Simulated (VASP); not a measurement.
Mg3Cd5O8:

```
O Cd Mg
1.0
     9.01926    0.00000    0.00000
     0.00000    9.01926    0.00000
     0.00000    0.00000    9.01926
O Cd Mg
32 20 12
Direct
  0.24940 0.00169 0.00016
  0.24947 0.00329 0.49363
  0.25413 0.50167 0.99395
  0.25034 0.50110 0.49671
  0.74792 0.00046 0.00534
  0.75053 0.99801 0.50098
  0.74317 0.50395 0.99640
  0.74932 0.49942 0.50446
  0.00118 0.25235 0.99802
  0.99982 0.25315 0.49770
  0.99979 0.74450 0.00026
  0.99762 0.75258 0.50028
  0.50115 0.24771 0.00150
  0.49882 0.24810 0.49849
  0.50152 0.74800 0.00106
  0.50192 0.74891 0.50130
  0.00329 0.00248 0.25097
  0.99919 0.00149 0.74424
  0.00003 0.49755 0.25268
  0.99557 0.50101 0.75024
  0.50098 0.00327 0.24809
  0.49973 0.99854 0.74819
  0.50323 0.50326 0.25111
  0.49782 0.50104 0.75035
  0.25021 0.25170 0.24836
  0.25257 0.24909 0.74775
  0.25220 0.75343 0.24987
  0.25107 0.75316 0.74953
  0.74771 0.24748 0.24849
  0.74648 0.24933 0.74801
  0.74750 0.74962 0.25155
  0.75119 0.74736 0.74882
  0.99993 0.00069 0.99828
  0.00170 0.00244 0.49848
  0.99872 0.49940 0.00099
  0.50195 0.50148 0.50506
  0.24890 0.24999 0.99777
  0.24991 0.74851 0.50046
  0.75384 0.25011 0.00149
  0.75176 0.24796 0.50016
  0.75104 0.74707 0.00597
  0.74762 0.75008 0.49949
  0.25185 0.99710 0.25241
  0.24447 0.99651 0.74996
  0.24926 0.50026 0.24447
  0.25349 0.49859 0.75035
  0.75405 0.00329 0.75041
  0.75128 0.50089 0.24897
  0.99915 0.24994 0.75020
  0.99637 0.74753 0.25161
  0.49851 0.75301 0.24687
  0.50159 0.74842 0.74970
  0.99852 0.50071 0.49920
  0.49751 0.00125 0.99742
  0.49820 0.00190 0.49892
  0.49994 0.49809 0.00165
  0.25110 0.24719 0.49800
  0.24379 0.74780 0.99856
  0.75462 0.99667 0.25084
  0.75050 0.50036 0.75090
  0.99661 0.25281 0.24819
  0.00274 0.75344 0.74774
  0.49817 0.25266 0.25222
  0.50043 0.24989 0.74886
```

* Program: VASP 6.6.1
* Task: relaxation of volume and atoms at fixed shape
* Functional: PBEsol
* Potentials or basis: VASP PAW PBE potentials, release 64 (O, Cd, Mg)
* Cutoff: 600 eV
* k mesh: 1 × 1 × 1, shifted
* Occupations: fermi-dirac, width 0.05 eV
* Spin: no spin polarisation

At the start: pressure 7.4 GPa; volume 11.46 Å³/atom.

Problem. Where does the relaxation end?

Solution. Over 16 steps the energy falls by 74.2 meV/atom and the volume is 11.74 Å³/atom (+2.4 %); space group P1 (No. 1, to 0.1 Å) before and after.

The path:
| step | energy change (eV) | largest force (eV/Å) | pressure (GPa) | volume (Å³) |
| --- | --- | --- | --- | --- |
| 1 | 0.0000 | 2.6007 | 7.42 | 733.69 |
| 2 | -3.0289 | 0.8065 | -6.03 | 791.50 |
| 3 | -3.0802 | 0.9063 | -4.72 | 784.15 |
| 4 | -4.3722 | 0.5631 | -1.29 | 760.12 |
| 5 | -4.5388 | 0.4323 | 0.80 | 748.14 |
| 6 | -4.6783 | 0.2395 | 0.12 | 751.14 |
| 7 | -4.6985 | 0.2701 | -0.22 | 752.77 |
| 8 | -4.7255 | 0.1083 | 0.15 | 751.09 |
| 9 | -4.7292 | 0.1309 | 0.36 | 750.13 |
| 10 | -4.7383 | 0.0903 | -0.23 | 753.13 |
| 11 | -4.7383 | 0.0914 | -0.22 | 753.09 |
| 12 | -4.7434 | 0.0413 | -0.03 | 752.03 |
| 13 | -4.7438 | 0.0446 | 0.06 | 751.57 |
| 14 | -4.7456 | 0.0337 | 0.00 | 751.89 |
| 15 | -4.7459 | 0.0309 | -0.04 | 752.06 |
| 16 | -4.7468 | 0.0162 | 0.04 | 751.66 |

Final structure:
```xyz
64
Lattice="9.0923 0.0000 0.0000 0.0000 9.0923 0.0000 0.0000 0.0000 9.0923" Properties=species:S:1:pos:R:3 pbc="T T T"
O     2.4309    8.9711    9.0913
O     2.3989    0.1116    4.5305
O     2.4281    4.6687    9.0766
O     2.1847    4.4435    4.5455
O     6.6573    9.0812    0.1148
O     6.6650    0.0070    4.4277
O     6.6857    4.5611    8.9755
O     6.9063    4.5473    4.6603
O     0.0448    2.2869    0.1365
O     0.1380    2.3697    4.4488
O     0.1449    6.8057    8.9755
O     0.0338    6.6879    4.6578
O     4.5159    2.2532    0.0044
O     4.4310    2.1873    4.5104
O     4.4273    6.8342    9.0770
O     4.5064    6.9675    4.5533
O     8.9335    0.1472    2.2839
O     9.0466    8.9858    6.8033
O     9.0517    4.4167    2.3959
O     8.9645    4.6088    6.7230
O     4.6483    0.1492    2.2520
O     4.5769    0.1535    6.8387
O     4.5792    4.3762    2.1475
O     4.6682    4.4191    6.9103
O     2.2817    2.2662    2.3805
O     2.3849    2.2814    6.6878
O     2.2443    6.8276    2.1352
O     2.1446    6.8114    6.9226
O     6.8140    2.1754    2.2803
O     6.7238    2.3890    6.8114
O     6.8347    6.9630    2.2680
O     6.9419    6.6937    6.8283
Cd    9.0910    9.0717    0.0189
Cd    9.0906    0.0117    4.5258
Cd    9.0910    4.5607    9.0802
Cd    4.5462    4.5008    4.5535
Cd    2.3016    2.2745    0.0031
Cd    2.2612    6.8244    4.5553
Cd    6.7969    2.2726    0.0076
Cd    6.8102    2.2733    4.5367
Cd    6.8029    6.8238    9.0790
Cd    6.8292    6.8285    4.5607
Cd    2.2897    0.0237    2.2612
Cd    2.2987    9.0896    6.8128
Cd    2.2723    4.5269    2.2592
Cd    2.2787    4.5461    6.8158
Cd    6.7884    9.0882    6.8170
Cd    6.8119    4.5245    2.2701
Cd    0.0065    2.2944    6.7833
Cd    9.0851    6.8173    2.2761
Cd    4.5444    6.8554    2.2446
Cd    4.5495    6.8187    6.8391
Mg    0.0007    4.5152    4.5687
Mg    4.5440    0.0461    0.0255
Mg    4.5399    0.0850    4.5015
Mg    4.5504    4.5017    9.0647
Mg    2.3006    2.2754    4.5173
Mg    2.3053    6.8202    9.0579
Mg    6.7647    0.0588    2.2701
Mg    6.8111    4.5393    6.8187
Mg    9.0906    2.2772    2.3268
Mg    9.0906    6.7555    6.8178
Mg    4.5401    2.2413    2.2697
Mg    4.5478    2.2762    6.8177
```

Caveat: the k points lie up to 0.69 Å⁻¹ apart in the final cell; the PAW data sets were made with another functional, which shifts forces and pressure a little.

Time and hardware: the PBEsol cell relaxation behind this (64 atoms in its input) took 1.7 h of wall time on one MPI rank of virtual AMD Turin. The command was `mpirun -np 1 vasp_std > vasp.out`. The host was shared with other jobs, which can slow a run.
